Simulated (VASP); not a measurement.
Here is a VASP 6.6.1 calculation.

INCAR

```
PREC = Accurate
ENCUT = 500
EDIFF = 1E-6
ISMEAR = 0
SIGMA = 0.15
LREAL = F
LASPH = T
NELM = 120
ALGO = Normal
ISIF = 2
LWAVE = F
LCHARG = F
GGA = PE
IVDW = 12
NBANDS = 17
GGA_COMPAT = F
```

The input KPOINTS:

```
regular mesh
0
Gamma
  18 18 18
```

Contents of POSCAR:

```
SnTe
1.0
    3.4086477659      0.0000000000      0.0000000000
    0.0000000000      3.4086477659      0.0000000000
    0.0000000000      0.0000000000      4.8198279410
Sn Te
1 1
Direct
    0.0000000000      0.0000000000      0.0000000000
    0.5000000000      0.5000000000      0.5000000000
```

Potentials or basis: VASP PAW PBE potentials, release 64 (Sn_d, Te).

Command:

```bash
$ cat potpaw_PBE.64/Sn_d/POTCAR potpaw_PBE.64/Te/POTCAR > POTCAR
$ mpirun -np 1 vasp_std > vasp.out
```

Question: Estimate the dispersion energy per atom.

Answer: -0.444 eV.

Question: Predict the pressure.

Answer: -0.2 GPa.

Question: Predict the band gap on the k mesh.

Answer: Zero (bands 10 and 11 overlap by 3.58 eV).

Stress tensor (GPa, compression positive):
```
 0.97  0.00  0.00
 0.00  0.97  0.00
 0.00  0.00 -2.62
```

Caveat: spin-orbit coupling is left out, which moves the levels of the heavy elements.

Time and hardware: the PBE+D3(BJ) single point behind this (2 atoms in its input) needed 7.4 min of wall time on one MPI rank of virtual AMD Turin. The host was shared with other jobs, which can slow a run.
